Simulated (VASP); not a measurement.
# TiO2 (P4_2/mnm) in VASP: further runs

The runs below take TiO2 through single point, with r2SCAN, PBEsol.

All numbers are computed with VASP 6.6.1; they aren't measurements. Logs are shortened: lines on timing, memory, paths and dates and some standing lists are left out, and cuts for length are marked.

**1. The cell of the first run**

The structure is tetragonal, space group P4_2/mnm (No. 136). Conventional cell: a = 4.769 Å, b = 4.769 Å, c = 2.881 Å, α = 90.00°, β = 90.00°, γ = 90.00°. Within 2.6 Å of Ti (site symmetry mmm) lie 6 O at 1.94 to 2.07 Å. O (site symmetry m2m) has 3 Ti at 1.94 to 2.07 Å and 1 O at 2.60 Å within 2.6 Å.

**2. Single point, r2SCAN**

Contents of POSCAR:

```
TiO2
1.0
    4.7690460000      0.0000000000      0.0000000000
    0.0000000000      4.7690460000      0.0000000000
    0.0000000000      0.0000000000      2.8811110000
Ti O
2 4
Direct
    0.0000000000      0.0000000000      0.0000000000
    0.5000000000      0.5000000000      0.5000000000
    0.3074150000      0.3074150000      0.0000000000
    0.6925850000      0.6925850000      0.0000000000
    0.1925850000      0.8074150000      0.5000000000
    0.8074150000      0.1925850000      0.5000000000
```

Contents of INCAR.step1:

```
PREC = Accurate
ENCUT = 580
ISMEAR = -1
SIGMA = 0.05
LREAL = F
LASPH = T
NELM = 120
NBANDS = 33
GGA = PE
ALGO = Normal
EDIFF = 1E-5
LWAVE = T
LCHARG = F
GGA_COMPAT = F
```

Contents of INCAR.step2:

```
PREC = Accurate
ENCUT = 580
EDIFF = 1E-6
ISMEAR = -1
SIGMA = 0.05
LREAL = F
LASPH = T
NELM = 120
ALGO = Normal
ISIF = 2
LWAVE = F
LCHARG = F
METAGGA = R2SCAN
LMIXTAU = T
NBANDS = 33
ISTART = 1
GGA_COMPAT = F
```

Contents of KPOINTS:

```
regular mesh
0
Gamma
  4 4 2
```

Potentials or basis: VASP PAW PBE potentials, release 64 (Ti_sv, O).

Run with:

```bash
> cat potpaw_PBE.64/Ti_sv/POTCAR potpaw_PBE.64/O/POTCAR > POTCAR
> cp INCAR.step1 INCAR
> mpirun -np 1 vasp_std > vasp.out
> cp INCAR.step2 INCAR
> mpirun -np 1 vasp_std > vasp.out
```

OUTCAR:

```text
PREC = Accurate
   ENCUT = 580
   EDIFF = 1E-6
   ISMEAR = -1
   LREAL = F
   LASPH = T
   NELM = 120
   ISIF = 2
   METAGGA = R2SCAN
   ISTART = 1

 ion  position               nearest neighbor table
   1  0.000  0.000  0.000-   5 1.94   6 1.94   5 1.94   6 1.94   3 2.07   4 2.07
   2  0.500  0.500  0.500-   3 1.94   4 1.94   3 1.94   4 1.94   5 2.07   6 2.07
   3  0.307  0.307  0.000-   2 1.94   2 1.94   1 2.07
   4  0.693  0.693  0.000-   2 1.94   2 1.94   1 2.07
   5  0.193  0.807  0.500-   1 1.94   1 1.94   2 2.07
   6  0.807  0.193  0.500-   1 1.94   1 1.94   2 2.07

  LATTYP: Found a simple tetragonal cell.
 ALAT       =     4.7690460000
 C/A-ratio  =     0.6041273244

  Lattice vectors:

 A1 = (   4.7690460000,   0.0000000000,   0.0000000000)
 A2 = (   0.0000000000,   4.7690460000,   0.0000000000)
 A3 = (   0.0000000000,   0.0000000000,   2.8811110000)

Analysis of symmetry for initial positions (statically):
=====================================================================
 Subroutine PRICEL returns:
 Original cell was already a primitive cell.

 Routine SETGRP: Setting up the symmetry group for a
 simple tetragonal supercell.

 Subroutine GETGRP returns: Found 16 space group operations
 (whereof  8 operations were pure point group operations)
 out of a pool of 16 trial point group operations.

The static configuration has the point symmetry D_2h.
 The point group associated with its full space group is D_4h.

Analysis of symmetry for dynamics (positions and initial velocities):
=====================================================================
 Subroutine PRICEL returns:
 Original cell was already a primitive cell.

 Routine SETGRP: Setting up the symmetry group for a
 simple tetragonal supercell.

 Subroutine GETGRP returns: Found 16 space group operations
 (whereof  8 operations were pure point group operations)
 out of a pool of 16 trial point group operations.

The dynamic configuration has the point symmetry D_2h.
 The point group associated with its full space group is D_4h.

 Subroutine INISYM returns: Found 16 space group operations
 (whereof  8 operations are pure point group operations),
 and found     1 'primitive' translations

----------------------------------------------------------------------------------------

                                     Primitive cell

  volume of cell :      65.5274

  direct lattice vectors                    reciprocal lattice vectors
     4.769046000  0.000000000  0.000000000     0.209685543  0.000000000  0.000000000
     0.000000000  4.769046000  0.000000000     0.000000000  0.209685543  0.000000000
     0.000000000  0.000000000  2.881111000     0.000000000  0.000000000  0.347088328

  length of vectors
     4.769046000  4.769046000  2.881111000     0.209685543  0.209685543  0.347088328

  position of ions in fractional coordinates (direct lattice)
     0.000000000  0.000000000  0.000000000
     0.500000000  0.500000000  0.500000000
     0.307415000  0.307415000  0.000000000
     0.692585000  0.692585000  0.000000000
     0.192585000  0.807415000  0.500000000
     0.807415000  0.192585000  0.500000000

  ion indices of the primitive-cell ions
   primitive index   ion index
                 1           1
                 2           2
                 3           3
                 4           4
                 5           5
                 6           6

----------------------------------------------------------------------------------------

 KPOINTS: regular mesh

Automatic generation of k-mesh.
 Grid dimensions read from file:
 generate k-points for:    4    4    2

 Generating k-lattice:

  Cartesian coordinates                     Fractional coordinates (reciprocal lattice)
     0.052421386  0.000000000  0.000000000     0.250000000  0.000000000  0.000000000
     0.000000000  0.052421386  0.000000000     0.000000000  0.250000000  0.000000000
     0.000000000  0.000000000  0.173544164     0.000000000  0.000000000  0.500000000

  Length of vectors
     0.052421386  0.052421386  0.173544164

  Shift w.r.t. Gamma in fractional coordinates (k-lattice)
     0.000000000  0.000000000  0.000000000

 Subroutine IBZKPT returns following result:
 ===========================================

 Found     12 irreducible k-points:

 Following reciprocal coordinates:
            Coordinates               Weight
  0.000000  0.000000  0.000000      1.000000
  0.250000  0.000000  0.000000      4.000000
  0.500000  0.000000  0.000000      2.000000
  0.250000  0.250000  0.000000      4.000000
  0.500000  0.250000  0.000000      4.000000
  0.500000  0.500000  0.000000      1.000000
  0.000000  0.000000  0.500000      1.000000
  0.250000  0.000000  0.500000      4.000000
  0.500000  0.000000  0.500000      2.000000
  0.250000  0.250000  0.500000      4.000000
  0.500000  0.250000  0.500000      4.000000
  0.500000  0.500000  0.500000      1.000000
   k-points           NKPTS =     12   k-points in BZ     NKDIM =     12   number of bands    NBANDS=     33
   number of dos      NEDOS =    301   number of ions     NIONS =      6
   total plane-waves  NPLWV =  38400
   dimension x,y,z NGX =    40 NGY =   40 NGZ =   24
   dimension x,y,z NGXF=    80 NGYF=   80 NGZF=   48
   ions per type =               2   4
   NGX,Y,Z   is equivalent  to a cutoff of  13.94, 13.94, 13.85 a.u.
   NGXF,Y,Z  is equivalent  to a cutoff of  27.89, 27.89, 27.70 a.u.
 SYSTEM =  unknown system
   PREC   = accura    normal or accurate (medium, high low for compatibility)
   ISTART =      1    job   : 0-new  1-cont  2-samecut
   ICHARG =      0    charge: 1-file 2-atom 10-const
   ISPIN  =      1    spin polarized calculation?
   LNONCOLLINEAR =      F non collinear calculations
   LSORBIT =      F    spin-orbit coupling
   LASPH  =      T    aspherical Exc in radial PAW
   ENCUT  =  580.0 eV  42.63 Ry    6.53 a.u.   9.36  9.36  5.66*2*pi/ulx,y,z
   NELM   =    120;   NELMIN=  2; NELMDL=  0     # of ELM steps
   EDIFF  = 0.1E-05   stopping-criterion for ELM
   LREAL  =      F    real-space projection
   EDIFFG = 0.1E-04   stopping-criterion for IOM
   NSW    =      0    number of steps for IOM
   IBRION =     -1    ionic relax: 0-MD 1-quasi-New 2-CG
   NFREE  =      0    steps in history (QN), initial steepest desc. (CG)
   ISIF   =      2    stress and relaxation
   ISYM   =      2    0-nonsym 1-usesym 2-fastsym
   POTIM  = 0.5000    time-step for ionic-motion
   TEBEG  =    0.0;   TEEND  =   0.0 temperature during run
   PSTRESS=    0.0 pullay stress
   NELECT =      48.0000    total number of electrons
   NUPDOWN=      -1.0000    fix difference up-down
   EMIN   =  10.00;   EMAX   =-10.00  energy-range for DOS
   EFERMI =   0.00;   METHOD = LEGACY
   ISMEAR =    -1;   SIGMA  =   0.05  broadening in eV -4-tet -1-fermi 0-gaus
   EFERMI_NEDOS =   21; number of points for ismear=-14 and -15
   IALGO  =     38    algorithm
   IMIX   =      4    mixing-type and parameters
     AMIX     =   0.40;   BMIX     =  1.00
     AMIX_MAG =   1.60;   BMIX_MAG =  1.00
  volume/ion in A,a.u.               =      10.92        73.70
  Fermi-wavevector in a.u.,A,eV,Ry     =   1.475755  2.788772 29.631483  2.177853
  Thomas-Fermi vector in A             =   2.590365
   LORBIT       =      0    0 simple, 1 ext, 2 COOP (PROOUT), +10 PAW based schemes
   METAGGA = R2SCAN    functional components
   LHFCALC =     F    Hartree Fock is set to
   AEXX    =    0.0000 exact exchange contribution
   IVDW    =     0    specifies the selected vdW correction
   LEPSILON=     F    determine dielectric tensor
   LRPA    =     F    only Hartree local field effects (RPA)
 non-spin polarized calculation
  energy-cutoff  :      580.00
  volume of cell :       65.53
 maximum number of plane-waves:      2124
 NGX is ok and might be reduce to    40

 number of electron      47.9999996 magnetization

 Free energy of the ion-electron system (eV)
  ---------------------------------------------------
  ext. energy  EPLUGINS =         0.00000000
  ---------------------------------------------------
  free energy    TOTEN  =       -69.24626201 eV

  energy without entropy =      -69.24626201  energy(sigma->0) =      -69.24626201

 E-fermi :   4.8651     XC(G=0): -11.8465

 val. band max:        3.7757058397   @ k =   0.0000   0.0000   0.0000
 cond. band min:       6.0284839405   @ k =   0.0000   0.0000   0.0000
 fundamental gap:      2.2527781008
 Fermi energy:         4.8650562167

 k-point     1 :       0.0000    0.0000    0.0000
  band No.  band energies     occupation
      1     -55.3201      2.00000
      2     -55.3082      2.00000
      3     -30.5504      2.00000
      4     -30.5504      2.00000
      5     -30.4042      2.00000
      6     -30.4042      2.00000
[... 25 lines left out ...]
     32      10.8014      0.00000
     33      10.8015      0.00000

 k-point     2 :       0.2500    0.0000    0.0000
  band No.  band energies     occupation
      1     -55.3184      2.00000
      2     -55.3100      2.00000
      3     -30.5366      2.00000
      4     -30.5359      2.00000
      5     -30.4199      2.00000
      6     -30.4191      2.00000
[... 25 lines left out ...]
     32      10.6758      0.00000
     33      10.6982      0.00000
[... 322 lines left out ...]
     32       9.2060      0.00000
     33      10.9871      0.00000

 k-point    12 :       0.5000    0.5000    0.5000
  band No.  band energies     occupation
      1     -55.2608      2.00000
      2     -55.2608      2.00000
      3     -30.8426      2.00000
      4     -30.8426      2.00000
      5     -30.3989      2.00000
      6     -30.3989      2.00000
[... 25 lines left out ...]
     32       9.6516      0.00000
     33      10.4956      0.00000

------------------------ aborting loop because EDIFF is reached ----------------------------------------

  FORCE on cell =-STRESS in cart. coord.  units (eV):
  Direction    XX          YY          ZZ          XY          YZ          ZX
  --------------------------------------------------------------------------------------
  -------------------------------------------------------------------------------------
  Total       -4.4921664     -4.4921664      2.8038549     -0.0000000      0.0000000      0.0000000
  in kB     -109.8356705   -109.8356705     68.5556253     -0.0000000      0.0000000      0.0000000
  external PRESSURE =     -50.3719052 kB  Pullay stress =       0.0000000 kB

 VOLUME and BASIS-vectors are now :
 -----------------------------------------------------------------------------
  energy-cutoff  :      580.00
  volume of cell :       65.53
      direct lattice vectors                 reciprocal lattice vectors
     4.769046000  0.000000000  0.000000000     0.209685543  0.000000000  0.000000000
     0.000000000  4.769046000  0.000000000     0.000000000  0.209685543  0.000000000
     0.000000000  0.000000000  2.881111000     0.000000000  0.000000000  0.347088328

 POSITION                                       TOTAL-FORCE (eV/Angst)
 -----------------------------------------------------------------------------------
      0.00000      0.00000      0.00000        -0.000000      0.000000      0.000000
      2.38452      2.38452      1.44056        -0.000000      0.000000      0.000000
      1.46608      1.46608      0.00000        -0.246198     -0.246198     -0.000000
      3.30297      3.30297      0.00000         0.246198      0.246198      0.000000
      0.91845      3.85060      1.44056         0.246198     -0.246198      0.000000
      3.85060      0.91845      1.44056        -0.246198      0.246198      0.000000
 -----------------------------------------------------------------------------------
    total drift:                               -0.000000      0.000000     -0.000000

  FREE ENERGIE OF THE ION-ELECTRON SYSTEM (eV)
  ---------------------------------------------------
  free  energy   TOTEN  =       -69.2462620107 eV

  energy  without entropy=      -69.2462620106  energy(sigma->0) =      -69.24626201
```

Wall time 3.5 min (1 thread of Intel Xeon (Emerald Rapids), shared host); peak memory 0.2 GiB.

Results:

* Free energy: -69.2463 eV
* Pressure: -5.0 GPa
* Largest force: 0.348 eV/Å
* Band gap on the k mesh: 2.25 eV

Forces on the atoms (eV/Å):
```
Ti   0.000  0.000  0.000
Ti   0.000  0.000  0.000
O   -0.246 -0.246  0.000
O    0.246  0.246  0.000
O    0.246 -0.246  0.000
O   -0.246  0.246  0.000
```

Caveat: the k points lie up to 1.09 Å⁻¹ apart; the PAW data sets were made with another functional, which shifts forces and pressure a little.

**3. Single point, PBEsol**

This run uses another cell than the first one, of 10.82 Å³/atom.

Contents of INCAR:

```
SYSTEM = TiO2
PREC = Accurate
ENCUT = 520
EDIFF = 1E-6
ISMEAR = -1
SIGMA = 0.05
LREAL = .False.
LASPH = .True.
NELM = 120
ALGO = Normal
ISIF = 2
LWAVE = .False.
LCHARG = .False.
GGA = PS
NBANDS = 33
GGA_COMPAT = .False.
```

Contents of KPOINTS:

```
Automatic mesh
0
Gamma
  5 5 4
  0 0 0
```

Contents of POSCAR:

```
TiO2
1.0
    4.7690460000      0.0000000000      0.0000000000
    0.0000000000      4.7690460000      0.0000000000
    0.0000000000      0.0000000000      2.8535970000
Ti O
2 4
Direct
    0.0000000000      0.0000000000      0.0000000000
    0.5000000000      0.5000000000      0.5000000000
    0.3044560000      0.3044560000      0.0000000000
    0.6955440000      0.6955440000      0.0000000000
    0.1955440000      0.8044560000      0.5000000000
    0.8044560000      0.1955440000      0.5000000000
```

Potentials or basis: VASP PAW PBE potentials, release 64 (Ti_sv, O).

Run with:

```bash
> cat potpaw_PBE.64/Ti_sv/POTCAR potpaw_PBE.64/O/POTCAR > POTCAR
> mpirun -np 1 vasp_std > vasp.out
```

Wall time 35 s (1 thread of Intel Xeon 8481C, shared host); peak memory 0.18 GiB.

The run converged. Its results:

```
Free energy            : -55.8748 eV
Pressure               : -6.5 GPa
Largest force          : 0.252 eV/Å
Band gap on the k mesh : 1.85 eV
```

Forces on the atoms (eV/Å):
```
Ti   0.000  0.000  0.000
Ti   0.000  0.000  0.000
O    0.178  0.178  0.000
O   -0.178 -0.178  0.000
O   -0.178  0.178  0.000
O    0.178 -0.178  0.000
```

Stress tensor (GPa, compression positive):
```
-12.05   0.00   0.00
  0.00 -12.05   0.00
  0.00   0.00   4.56
```

Levels at points of the mesh, in eV from the valence-band top:
```
           k point  band 22  band 23  band 24  band 25  band 26  band 27
(0.00, 0.00, 0.00)    -0.33    -0.30     0.00     1.85     2.03     2.77
(0.00, 0.00, 0.50)    -1.86    -1.31    -1.31     2.97     2.97     3.63
```

Caveat: the k points lie up to 0.55 Å⁻¹ apart; the PAW data sets were made with another functional, which shifts forces and pressure a little. A k mesh can miss the band edges.
